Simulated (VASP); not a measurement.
Input of a VASP 6.6.1 run:

Contents of INCAR:

```
SYSTEM = AlN
PREC     = Accurate       ! precision mode
ENCUT    = 520            ! plane-wave cutoff, eV
EDIFF    = 1E-6           ! SCF threshold, eV
ISMEAR   = 0              ! smearing method
SIGMA    = 0.05           ! smearing width, eV
LREAL    = .FALSE.        ! projectors in reciprocal space
LASPH    = .TRUE.         ! aspherical terms in the spheres
NELM     = 120            ! most SCF steps
ALGO     = Normal         ! electronic algorithm
ISIF     = 2              ! what is computed and relaxed
LWAVE    = .FALSE.        ! write WAVECAR
LCHARG   = .FALSE.        ! write CHGCAR
LDIPOL   = .TRUE.       
IDIPOL   = 3            
DIPOL    = 0.5 0.5 0.374
GGA      = PE             ! functional
IVDW     = 12             ! dispersion correction
NBANDS   = 16             ! bands
GGA_COMPAT= .FALSE.      
NELMDL   = -8
```

Contents of KPOINTS:

```
regular mesh
0
G
  9 9 1
  0 0 0
```

POSCAR

```
AlN
1.0
    3.1210849907      0.0000000000      0.0000000000
   -1.5605424954      2.7029388893      0.0000000000
    0.0000000000      0.0000000000     17.5000000000
Al N
2 2
Direct
    0.3333333333      0.6666666667      0.2571428571
    0.3333333333      1.1666666667      0.4914285714
    0.6666666667      0.3333333333      0.2571428571
    0.6666666667      0.8333333333      0.4914285714
```

Potentials or basis: VASP PAW PBE potentials, release 64 (Al, N).

The run is started by

```console
$ cat potpaw_PBE.64/Al/POTCAR potpaw_PBE.64/N/POTCAR > POTCAR
$ mpirun -np 1 vasp_std > vasp.out
```

Question: Predict the band gap on the k mesh.

Answer: 2.50 eV (least direct gap 3.24 eV).

Question: Predict the largest force.

Answer: 0.121 eV/Å.

Question: Predict the dispersion energy per atom.

Answer: -0.121 eV.

Forces on the atoms (eV/Å):
```
Al   0.013  0.007  0.120
Al   0.013  0.007 -0.120
N   -0.013 -0.007 -0.004
N   -0.013 -0.007  0.004
```

Caveat: the cell differs from its parent crystal (layers slid over each other).

Cost: the PBE+D3(BJ) single point behind this (4 atoms in its input) took 78 s of wall time on one MPI rank of Intel Xeon 8481C. The host was shared with other jobs.
